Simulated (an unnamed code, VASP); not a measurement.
BiTe2 in VASP and in the unnamed code

```
CELL_PARAMETERS angstrom
4.38084 0.00000 0.00000
-2.19042 3.79392 0.00000
0.00000 0.00000 25.10777
ATOMIC_POSITIONS crystal
Te 0.66667 0.33333 0.31083
Te 0.33333 0.66667 0.45621
Te 0.66667 0.33333 0.54379
Te 0.33333 0.66667 0.68917
Bi 0.00000 0.00000 0.38162
Bi 0.00000 0.00000 0.61838
```

Alike in both runs: functional PBEsol; k mesh 9 × 9 × 1; occupations gaussian, width 0.05 eV; no spin polarisation.

The unnamed code relaxed the structure, and its values are those at the end. VASP's run is a single point on that final structure, the one shown.

|  | VASP | unnamed code |
| --- | --- | --- |
| version | VASP 6.6.1 | unnamed code |
| potentials or method | VASP PAW PBE potentials, release 64 (Te, Bi_d) | scalar-relativistic, plane waves, PAW |
| plane-wave cutoff (eV) | 520 | 420 |
| valence electrons in the cell | 54 | 94 |

```tsv
	VASP	unnamed code	unnamed code less VASP
gap on the k mesh at the Fermi level (eV)	none	none	-
rms of the force components (eV/Å)	0.007	0.004	-0.0035
work function, face that differs most (eV)	5.30	5.30	-0.002
```

VASP's potentials were made for PBE, not for PBEsol. A gap of «none» marks a metal or a gap that the smearing closes. VASP's potentials hold 54 valence electrons a cell and the unnamed code's 94, so a difference there can come from the potentials and not from the codes. The unnamed code's warnings: xc potential rough in thin density.

Neither program's run includes spin-orbit coupling.

How long it took:

|  | VASP | unnamed code |
| --- | --- | --- |
| wall time | not given | 214 s |
| run on | 1 core | 1 thread |
| processor | Intel Xeon 6975P-C (Granite Rapids) | AMD EPYC 7R43 (Zen 3) |
| launch command | `mpirun -np 1 vasp_std > vasp.out` | `dft run input.yaml --threads 1 --pin off --max-ram 2560MiB --backend cpu --events-out ev --progress --plain --runs-dir out` |

Each time is that of a single run on a shared host, so it is rough. The unnamed code's time covers its whole relaxation, of 6 steps. The unnamed code was a development build. These times show the scale of the cost.
